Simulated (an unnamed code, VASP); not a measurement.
Two plane-wave programs on SnO

INCAR

```
SYSTEM = SnO
PREC = Accurate
ENCUT = 520
EDIFF = 1E-7
ISMEAR = 0
SIGMA = 0.15
LREAL = .False.
LASPH = .True.
NELM = 60
ALGO = Normal
ISIF = 2
LWAVE = .False.
LCHARG = .True.
GGA = PS
LELF = .True.
LVHAR = .True.
NBANDS = 28
```

KPOINTS

```
Automatic mesh
0
Gamma
  10 10 8
  0 0 0
```

File POSCAR:

```
SnO
1.0
    3.6715000000      0.0000000000      0.0000000000
    0.0000000000      3.6715000000      0.0000000000
    0.0000000000      0.0000000000      4.7499281069
Sn O
2 2
Direct
    0.0000000000      0.5000000000      0.2425296443
    0.5000000000      0.0000000000      0.7574703557
    0.0000000000      0.0000000000      0.0000000000
    0.5000000000      0.5000000000      0.0000000000
```

Input for the unnamed code:

```yaml
crystal:
  lattice:
    - [3.6715, 0.0, 0.0]
    - [0.0, 3.6715, 0.0]
    - [0.0, 0.0, 4.7499281069]
  atoms:
    - { symbol: Sn, position: [0.0, 0.5, 0.2425296443] }
    - { symbol: Sn, position: [0.5, 0.0, 0.7574703557] }
    - { symbol: O, position: [0.0, 0.0, 0.0] }
    - { symbol: O, position: [0.5, 0.5, 0.0] }
basis:
  ecutwfc: 520.0
kpoints:
  mp_grid: { grid: [10, 10, 8] }
hamiltonian:
  xc: pbesol
scf:
  occupations: { method: gaussian, width: 0.15 }
output:
  forces: true
  stress: true
  eigenvalues: true
  write_density: true
  write_potential: true
  elf: true
  volumetric_format: npy
```

Alike in both runs: task single point; functional PBEsol; k mesh 10 × 10 × 8; occupations gaussian, width 0.15 eV; no spin polarisation.

|  | VASP | unnamed code |
| --- | --- | --- |
| version | VASP 6.6.1 | unnamed code |
| potentials or method | VASP PAW PBE potentials, release 64 (Sn_d, O) | scalar-relativistic, plane waves, PAW |
| plane-wave cutoff (eV) | 520 | 520 |
| valence electrons in the cell | 40 | 40 |

```csv
,VASP,unnamed code,unnamed code less VASP
gap on the k mesh at the Fermi level (eV),none,none,-
pressure (GPa),9.1,8.7,-0.40
"traceless stress, the component that is largest in VASP (GPa)",-3.16,-3.18,-0.018
rms of the force components (eV/Å),0.436,0.391,-0.0447
```

VASP's potentials were made for PBE, not for PBEsol. Atom by atom the forces differ by 0.045 eV/Å (rms over components). A gap of «none» marks a metal or a gap that the smearing closes.

Time and hardware:

- unnamed code: 14 s of wall time on 1 thread of an Intel Xeon Platinum 8259CL (Skylake/Cascade Lake), started by `dft run input.yaml --threads 1 --pin off --max-ram 2048MiB --backend cpu --events-out ev --progress --plain --runs-dir out`.

Each time is that of a single run on a host shared with other jobs, which can slow it. A run may also have computed things that aren't shown. The unnamed code was a development build.
